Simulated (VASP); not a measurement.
Input of a VASP 6.6.1 run:

Contents of INCAR:

```
  PREC = Accurate
  ENCUT = 400
  EDIFF = 1E-6
  ISMEAR = 0
  SIGMA = 0.02
  LREAL = False
  LASPH = True
  NELM = 200
  ALGO = Normal
  ISIF = 2
  LWAVE = False
  LCHARG = False
  MAGMOM = 0 0 0 0 0 0
  LORBIT = 11
  LSORBIT = True
  GGA_COMPAT = False
  LORBMOM = True
  LDIPOL = True
  IDIPOL = 3
  DIPOL = 0.5 0.5 0.500
  GGA = PE
  IVDW = 12
  NBANDS = 30
  NELMDL = -8
```

File KPOINTS:

```
Automatic mesh
0
Gamma
  9 9 1
```

Contents of POSCAR:

```
CdTe
1.0
    4.8700000000      0.0000000000      0.0000000000
   -2.4350000000      4.2175437164      0.0000000000
    0.0000000000      0.0000000000     28.0000000000
Cd Te
1 1
Direct
    0.3333333333      0.6666666667      0.5000000000
    0.6666666667      0.3333333333      0.5000000000
```

Potentials or basis: VASP PAW PBE potentials, release 64 (Cd, Te).

The run is started by

```bash
$ cat potpaw_PBE.64/Cd/POTCAR potpaw_PBE.64/Te/POTCAR > POTCAR
$ mpirun -np 1 vasp_ncl > vasp.out
```

Task: What does it give for the net moment?

Result: 0.00 μB per cell.

Task: Predict the dispersion energy per atom.

Result: -0.137 eV.

Moments on the atoms (μB; x, y, z):
```
Cd  0.00 0.00 0.00
Te  0.00 0.00 0.00
```

Cost: the PBE+D3(BJ) single point with spin-orbit coupling behind this (2 atoms in its input) took 27 min on one MPI rank of Intel Xeon 8259CL. The host was shared, so the time is rough.
